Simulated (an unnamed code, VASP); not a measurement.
## Pt in VASP and in the unnamed code

Contents of INCAR:

```
PREC = Accurate ; ENCUT = 520
EDIFF = 1E-6 ; ISMEAR = 0
SIGMA = 0.15 ; LREAL = False
LASPH = True ; NELM = 80
ALGO = Fast ; ISIF = 2
LWAVE = False ; LCHARG = False
GGA = PE ; NBANDS = 11
```

The input KPOINTS:

```
Automatic mesh
0
Gamma
  20 20 20
```

The input POSCAR:

```
Pt
1.0
   -0.0992482356      1.8757916524      1.8757916524
    1.8757916524     -0.0992482356      1.8757916524
    1.8757916524      1.8757916524     -0.0992482356
Pt
1
Direct
    0.0000000000      0.0000000000      0.0000000000
```

Input for the unnamed code:

```yaml
crystal:
  lattice:
    - [-0.0992482356, 1.8757916524, 1.8757916524]
    - [1.8757916524, -0.0992482356, 1.8757916524]
    - [1.8757916524, 1.8757916524, -0.0992482356]
  atoms:
    - { symbol: Pt, position: [0.0, 0.0, 0.0] }
basis:
  ecutwfc: 420
kpoints:
  mp_grid: { grid: [20, 20, 20] }
hamiltonian:
  xc: pbe
  pseudopotentials: { kind: paw, paw: { folder: soft_1 } }
scf:
  occupations: { method: gaussian, width: 0.15 }
output:
  forces: true
  stress: true
  eigenvalues: true
```

Change from the starting cell: equal engineering shear yz, xz and xy -0.0500, equal normal strain along x, y and z -0.0300.

Alike in both runs: task single point; functional PBE; k mesh 20 × 20 × 20; occupations gaussian, width 0.15 eV; no spin polarisation.

|  | VASP | unnamed code |
| --- | --- | --- |
| version | VASP 6.6.1 | unnamed code |
| potentials or method | VASP PAW PBE potentials, release 64 (Pt) | scalar-relativistic, plane waves, PAW |
| plane-wave cutoff (eV) | 520 | 420 |
| valence electrons in the cell | 10 | 18 |

```csv
,VASP,unnamed code,unnamed code less VASP
gap on the k mesh at the Fermi level (eV),none,none,-
pressure (GPa),31.5,32.1,+0.60
"traceless stress, the component that is largest in VASP (GPa)",6.27,6.31,+0.039
```

A gap of «none» marks a metal or a gap that the smearing closes. Both programs put the cell under a high pressure, so it lies far from rest at this level. The functional is the same, so the differences come from potentials, cutoffs and numerics. VASP's potentials hold 10 valence electrons a cell and the unnamed code's 18, so a difference there can come from the potentials and not from the codes.

Spin-orbit coupling is off throughout.

Cost of the runs:

- unnamed code: 14 s of wall time on 1 thread of an Arm Neoverse N1, started by `dft run input.yaml --threads 1 --pin off --max-ram 2048MiB --backend cpu --events-out ev --progress --plain --runs-dir out`.

Each run was timed once on a shared host, so it is rough. A time includes anything else that the run computed. The unnamed code was a development build. These times show the scale of the cost.
